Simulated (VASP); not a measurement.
Write the native input for VASP 6.6.1 that does the following.

```yaml
Task: single point
Functional: PBE
Dispersion: D4
Potentials_or_basis: VASP PAW PBE potentials, release 64 (H)
Cutoff: 400 eV
k_mesh: 1 × 1 × 1
Occupations: gaussian, width 0.02 eV
Spin: no spin polarisation
Dipole_correction: no
Further_INCAR_settings: ALGO = Normal; EDIFF = 1e-06; NBANDS = 8; NELMDL = -8
```

The structure of H2 lies in POSCAR:

```
H
1.0
   10.0000000000      0.0000000000      0.0000000000
    0.0000000000     10.0000000000      0.0000000000
    0.0000000000      0.0000000000     10.0000000000
H
2
Direct
    0.5000000000      0.5000000000      0.4630000000
    0.5000000000      0.5000000000      0.5370000000
```

These files were run (other wordings do the same):

INCAR

```
PREC = Accurate
ENCUT = 400
EDIFF = 1E-6
ISMEAR = 0
SIGMA = 0.02
LREAL = False
LASPH = True
NELM = 120
ALGO = Normal
ISIF = 2
LWAVE = False
LCHARG = False
GGA = PE
IVDW = 13
NBANDS = 8
GGA_COMPAT = False
NELMDL = -8
```

KPOINTS

```
Automatic mesh
0
Gamma
  1 1 1
```

Potentials or basis: VASP PAW PBE potentials, release 64 (H).

Launch:

```sh
$ cat potpaw_PBE.64/H/POTCAR > POTCAR
$ mpirun -np 1 vasp_gam > vasp.out
```

It gave:

```json
{"Largest force": "0.372 eV/Å", "Gap between the frontier levels": "10.18 eV", "Dispersion energy per atom": "-0.001 eV"}
```

It took 30 s on 1 thread of AMD EPYC 7R43 64-Core Processor (Zen 3) (shared host), peak memory 0.57 GiB.
